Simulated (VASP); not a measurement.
Set up this calculation in VASP 6.6.1, as the native input.

- Task: single point
- Functional: LDA
- Potentials or basis: VASP PAW LDA potentials, release 64 (Nb_sv, Cd)
- Cutoff: 520 eV
- k mesh: 9 × 9 × 9
- Occupations: fermi-dirac, width 0.08 eV
- Spin: no spin polarisation
- Dipole correction: no
- Further INCAR settings: ALGO = Normal; EDIFF = 1e-06; NBANDS = 32

The structure of NbCd3 lies in POSCAR:

```
NbCd3
1.0
    4.2976680465      0.0000000000      0.0000000000
    0.0000000000      4.2976680465      0.0000000000
    0.0000000000      0.0000000000      4.2976680465
Nb Cd
1 3
Direct
    0.0000000000      0.0000000000      0.0000000000
    0.0000000000      0.5000000000      0.5000000000
    0.5000000000      0.0000000000      0.5000000000
    0.5000000000      0.5000000000      0.0000000000
```

The input as run:

INCAR

```
PREC = Accurate
ENCUT = 520
EDIFF = 1E-6
ISMEAR = -1
SIGMA = 0.08
LREAL = F
LASPH = T
NELM = 60
ALGO = Normal
ISIF = 2
LWAVE = F
LCHARG = F
NBANDS = 32
```

KPOINTS

```
regular mesh
0
Gamma
  9 9 9
```

Potentials or basis: VASP PAW LDA potentials, release 64 (Nb_sv, Cd).

Run with:

```bash
$ cat potpaw_LDA.64/Nb_sv/POTCAR potpaw_LDA.64/Cd/POTCAR > POTCAR
$ mpirun -np 1 vasp_std > vasp.out
```

It gave:

The pressure is -7.4 GPa. The band gap on the k mesh is zero (an odd number of electrons rules out a gap without spin polarisation).

Caveat: the cell stands under tension.

Run time: 65 s on 1 thread of AMD EPYC 7R43 64-Core Processor (Zen 3), on a shared host, peak memory 0.17 GiB.
